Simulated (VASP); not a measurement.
Write the native input for VASP 6.6.1 that does the following.

| Quantity | Value |
| --- | --- |
| Task | single point |
| Functional | PBEsol |
| Potentials or basis | VASP PAW PBE potentials, release 64 (K_sv) |
| Cutoff | 500 eV |
| k mesh | 10 × 10 × 10 |
| Occupations | gaussian, width 0.05 eV |
| Spin | no spin polarisation |
| Dipole correction | no |
| Further INCAR settings | ALGO = Normal; EDIFF = 1e-06; NBANDS = 10 |

The structure of K lies in POSCAR:

```
K
1.0
    4.2317504768      0.0000000000      0.0000000000
    0.0000000000      4.2317504768      0.0000000000
    0.0000000000      0.0000000000      4.2317504768
K
1
Direct
    0.0000000000      0.0000000000      0.0000000000
```

This isn't the form of K at room conditions, which is bcc.

One way to write it, as run:

INCAR

```
SYSTEM = K
PREC = Accurate
ENCUT = 500
EDIFF = 1E-6
ISMEAR = 0
SIGMA = 0.05
LREAL = .False.
LASPH = .True.
NELM = 120
ALGO = Normal
ISIF = 2
LWAVE = .False.
LCHARG = .False.
GGA = PS
NBANDS = 10
GGA_COMPAT = .False.
```

KPOINTS

```
Automatic mesh
0
Gamma
  10 10 10
  0 0 0
```

Potentials or basis: VASP PAW PBE potentials, release 64 (K_sv).

The run is started by

```bash
$ cat potpaw_PBE.64/K_sv/POTCAR > POTCAR
$ mpirun -np 1 vasp_std > vasp.out
```

It gave:

| Property | Result |
| --- | --- |
| Pressure | 0.0 GPa |
| Band gap on the k mesh | zero (an odd number of electrons rules out a gap without spin polarisation) |

Caveat: the PAW data sets were made with another functional, which shifts forces and pressure a little.

Wall time 14 s on 1 thread of Intel Xeon 8481C (shared host), peak memory 0.19 GiB.
